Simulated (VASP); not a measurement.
**Na: electric field gradients with PBEsol**

Crystal: Na.

```xyz
1
Lattice="-2.1387 2.1175 2.1175 2.1175 -2.1387 2.1175 2.1175 2.1175 -2.1387" Properties=species:S:1:pos:R:3 pbc="T T T"
Na    0.0000    0.0000    0.0000
```

This cell differs from its parent crystal: equal xy, yz and zx shear strains of -1 %.

```yaml
Program: VASP 6.6.1
Task: electric field gradients
Functional: PBEsol
Potentials_or_basis: VASP PAW PBE potentials, release 64 (Na_pv)
Cutoff: 400 eV
k_mesh: 11 × 11 × 11
Occupations: fermi-dirac, width 0.03 eV
Spin: no spin polarisation
Dipole_correction: no
Further_INCAR_settings: ALGO = Normal; EDIFF = 1e-08; NBANDS = 10
```

```json
{
 "Pressure": "-0.5 GPa",
 "Band gap on the k mesh": "zero (an odd number of electrons rules out a gap without spin polarisation)",
 "Largest electric field gradient by atom": "Na +0.09 V/Å²"
}
```

Stress tensor (GPa, compression positive):
```
-0.54  0.07  0.07
 0.07 -0.54  0.07
 0.07  0.07 -0.54
```

Levels at points of the mesh, in eV from the Fermi level:
| k point | band 1 | band 2 | band 3 | band 4 | band 5 | band 6 | band 7 | band 8 |
| --- | --- | --- | --- | --- | --- | --- | --- | --- |
| (0.00, 0.00, 0.00) | -24.82 | -24.82 | -24.82 | -3.24 | 11.51 | 11.56 | 11.56 | 12.58 |

Run time: 17 s on 1 thread of Intel(R) Xeon(R) Processor (Emerald Rapids), on a shared host, peak memory 0.15 GiB.

Caveat: the cell differs from its parent crystal (equal xy, yz and zx shear strains of -1 %); without QUAD_EFG the Cq values of the log hold for a quadrupole moment of 1 mb, not for the nuclei; the PAW data sets were made with another functional, which shifts forces and pressure a little.
